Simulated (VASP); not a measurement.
Pb:

```
CELL_PARAMETERS angstrom
0.00000 2.47502 2.47502
2.47502 0.00000 2.47502
2.47502 2.47502 0.00000
ATOMIC_POSITIONS crystal
Pb 0.00000 0.00000 0.00000
```

```yaml
Program: VASP 6.6.1
Task: relaxation of volume and atoms at fixed shape
Functional: r2SCAN
Potentials_or_basis: VASP PAW PBE potentials, release 64 (Pb_d)
Cutoff: 600 eV
k_mesh: 14 × 14 × 14
Occupations: methfessel-paxton, width 0.02 eV
Spin: no spin polarisation
```

At the start: pressure 1.3 GPa; volume 30.32 Å³/atom.

Task: How do energy, volume and symmetry change on relaxing?

Result: Over 3 steps the energy falls by 3.2 meV/atom and the volume is 31.16 Å³/atom (+2.8 %); space group Fm-3m (No. 225, to 0.1 Å) before and after.

The path:
| step | energy change (eV) | largest force (eV/Å) | pressure (GPa) | volume (Å³) |
| --- | --- | --- | --- | --- |
| 1 | 0.0000 | 0.0000 | 1.27 | 30.32 |
| 2 | -0.0030 | 0.0000 | -0.28 | 31.39 |
| 3 | -0.0032 | 0.0000 | 0.02 | 31.16 |

Final structure:
```yaml
crystal:
  lattice:
    - [0.00000, 2.49768, 2.49768]
    - [2.49768, 0.00000, 2.49768]
    - [2.49768, 2.49768, 0.00000]
  atoms:
    - { symbol: Pb, position: [0.00000, 0.00000, 0.00000] }
```

Caveat: the PAW data sets were made with another functional, which shifts forces and pressure a little.

The r2SCAN cell relaxation behind this took 2.8 min of wall time on one MPI rank of Intel Xeon 6975P-C (Granite Rapids). Command: `mpirun -np 1 vasp_std > vasp.out`. The host was shared with other jobs, which can slow a run.
